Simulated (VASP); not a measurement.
Wanted: the native input for a VASP 6.6.1 run.

| Item | Value |
| --- | --- |
| Task | single point |
| Functional | LDA |
| Potentials or basis | VASP PAW LDA potentials, release 64 (B, N) |
| Cutoff | 600 eV |
| k mesh | 1 × 1 × 1, shifted |
| Occupations | gaussian, width 0.01 eV |
| Spin | no spin polarisation |
| Dipole correction | no |
| Further INCAR settings | LREAL = Auto; ALGO = Normal; EDIFF = 1e-06; NBANDS = 86 |

The structure of BN lies in POSCAR:

```
BN
1.0
   -3.6241103844      3.6241103844     -3.6241103844
    3.6241103844      3.6241103844      3.6241103844
    3.6241103844     -3.6241103844     -3.6241103844
B N
16 16
Direct
    0.0000000000      0.0000000000      0.0000000000
    0.0000000000      0.2500000000      0.7500000000
    0.0000000000      0.5000000000      0.5000000000
    0.0000000000      0.7500000000      0.2500000000
    0.2500000000      0.0000000000      0.7500000000
    0.2500000000      0.2500000000      0.5000000000
    0.2500000000      0.5000000000      0.2500000000
    0.2500000000      0.7500000000      0.0000000000
    0.5000000000      0.0000000000      0.5000000000
    0.5000000000      0.2500000000      0.2500000000
    0.5000000000      0.5000000000      0.0000000000
    0.5000000000      0.7500000000      0.7500000000
    0.7500000000      0.0000000000      0.2500000000
    0.7500000000      0.2500000000      0.0000000000
    0.7500000000      0.5000000000      0.7500000000
    0.7500000000      0.7500000000      0.5000000000
    0.0000000000      0.0000000000      0.2500000000
    0.0000000000      0.2500000000      0.0000000000
    0.0000000000      0.5000000000      0.7500000000
    0.0000000000      0.7500000000      0.5000000000
    0.2500000000      0.0000000000      0.0000000000
    0.2500000000      0.2500000000      0.7500000000
    0.2500000000      0.5000000000      0.5000000000
    0.2500000000      0.7500000000      0.2500000000
    0.5000000000      0.0000000000      0.7500000000
    0.5000000000      0.2500000000      0.5000000000
    0.5000000000      0.5000000000      0.2500000000
    0.5000000000      0.7500000000      0.0000000000
    0.7500000000      0.0000000000      0.5000000000
    0.7500000000      0.2500000000      0.2500000000
    0.7500000000      0.5000000000      0.0000000000
    0.7500000000      0.7500000000      0.7500000000
```

The input as run:

INCAR

```
SYSTEM = BN
PREC     = Accurate       ! precision mode
ENCUT    = 600            ! plane-wave cutoff, eV
EDIFF    = 1E-6           ! SCF threshold, eV
ISMEAR   = 0              ! smearing method
SIGMA    = 0.01           ! smearing width, eV
LREAL    = Auto         
LASPH    = .True.         ! aspherical terms in the spheres
NELM     = 120            ! most SCF steps
ALGO     = Normal         ! electronic algorithm
ISIF     = 2              ! what is computed and relaxed
LWAVE    = .False.        ! write WAVECAR
LCHARG   = .False.        ! write CHGCAR
NBANDS   = 86             ! bands
GGA_COMPAT= .False.
```

KPOINTS

```
Automatic mesh
0
Gamma
  1 1 1
  0.25 0.25 0.25
```

Potentials or basis: VASP PAW LDA potentials, release 64 (B, N).

Run with:

```sh
$ cat potpaw_LDA.64/B/POTCAR potpaw_LDA.64/N/POTCAR > POTCAR
$ mpirun -np 1 vasp_std > vasp.out
```

Results of the run:

```yaml
Pressure: -12.9 GPa
Band_gap_on_the_k_mesh: 8.51 eV
```

Caveat: the k points lie up to 1.23 Å⁻¹ apart; a shifted mesh leaves out Γ, where band edges can lie.

Run time: 86 s on 1 thread of Intel Xeon 8481C (shared host), peak memory 0.27 GiB.
